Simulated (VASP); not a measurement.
Here is a VASP 6.6.1 calculation.

Contents of INCAR:

```
SYSTEM = SnGeSe3
PREC = Accurate
ENCUT = 500
EDIFF = 1E-6
ISMEAR = 0
SIGMA = 0.15
LREAL = .False.
LASPH = .True.
NELM = 120
ALGO = Normal
ISIF = 2
LWAVE = .False.
LCHARG = .False.
GGA = PE
NBANDS = 31
GGA_COMPAT = .False.
```

File KPOINTS:

```
regular mesh
0
Gamma
  4 4 4
  0 0 0
```

POSCAR

```
SnGeSe3
1.0
    1.9764694833      1.1411151882      9.4071250087
   -1.9764694833      1.1411151882      9.4071250087
    0.0000000000     -2.2822303765      9.4071250087
Sn Ge Se
1 1 3
Direct
    0.6037794609      0.6037794609      0.6037794609
    0.4007658898      0.4007658898      0.4007658898
    0.2157184918      0.2157184918      0.2157184918
    0.7802639576      0.7802639576      0.7802639576
   -0.0055278001     -0.0055278001     -0.0055278001
```

Potentials or basis: VASP PAW PBE potentials, release 64 (Sn_d, Ge_d, Se).

The run is started by

```console
$ cat potpaw_PBE.64/Sn_d/POTCAR potpaw_PBE.64/Ge_d/POTCAR potpaw_PBE.64/Se/POTCAR > POTCAR
$ mpirun -np 1 vasp_std > vasp.out
```

Q: Estimate the largest force.

A: 0.040 eV/Å.

Q: Estimate the band gap on the k mesh.

A: 0.26 eV (least direct gap 0.68 eV).

Forces in eV/Å, atoms in the order of the input:
```
Sn   0.000  0.000 -0.015
Ge   0.000  0.000 -0.040
Se   0.000  0.000 -0.011
Se   0.000  0.000  0.040
Se   0.000  0.000  0.026
```

Caveat: the k points lie up to 0.46 Å⁻¹ apart; semilocal functionals underestimate gaps, and a narrow one can read as zero; spin-orbit coupling is left out, which moves the levels of the heavy elements. A k mesh can miss the band edges.

The PBE single point behind this (5 atoms in its input) took 4.4 min on one MPI rank of Intel Xeon 8481C. The host was shared, so the time is rough.
